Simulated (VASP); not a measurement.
## Na: single point with PBE+D3(BJ)

Crystal: Na.

```xyz
1
Lattice="-2.0395 2.0395 2.0395 2.0395 -2.0395 2.0395 2.0395 2.0395 -2.0395" Properties=species:S:1:pos:R:3 pbc="T T T"
Na    0.0000    0.0000    0.0000
```

* Program: VASP 6.6.1
* Task: single point
* Functional: PBE
* Dispersion: D3(BJ)
* Potentials or basis: VASP PAW PBE potentials, release 64 (Na_pv)
* Cutoff: 500 eV
* k mesh: 14 × 14 × 14
* Occupations: gaussian, width 0.1 eV
* Spin: no spin polarisation
* Dipole correction: no
* Further INCAR settings: ALGO = Normal; EDIFF = 1e-06; NBANDS = 10

The pressure is 0.0 GPa and the band gap on the k mesh is zero (an odd number of electrons rules out a gap without spin polarisation). The dispersion energy per atom is -0.168 eV.

Levels at points of the mesh, in eV from the Fermi level:
```tsv
k point	band 1	band 2	band 3	band 4	band 5	band 6
(0.00, 0.00, 0.00)	-24.81	-24.81	-24.81	-3.44	12.34	12.34
(0.50, 0.00, 0.00)	-24.86	-24.83	-24.81	0.81	1.34	8.60
(0.50, 0.50, 0.50)	-24.85	-24.85	-24.85	4.69	4.69	5.24
```

It took 36 s on 1 thread of Intel Xeon 8259CL, with other jobs on the host, peak memory 0.17 GiB.
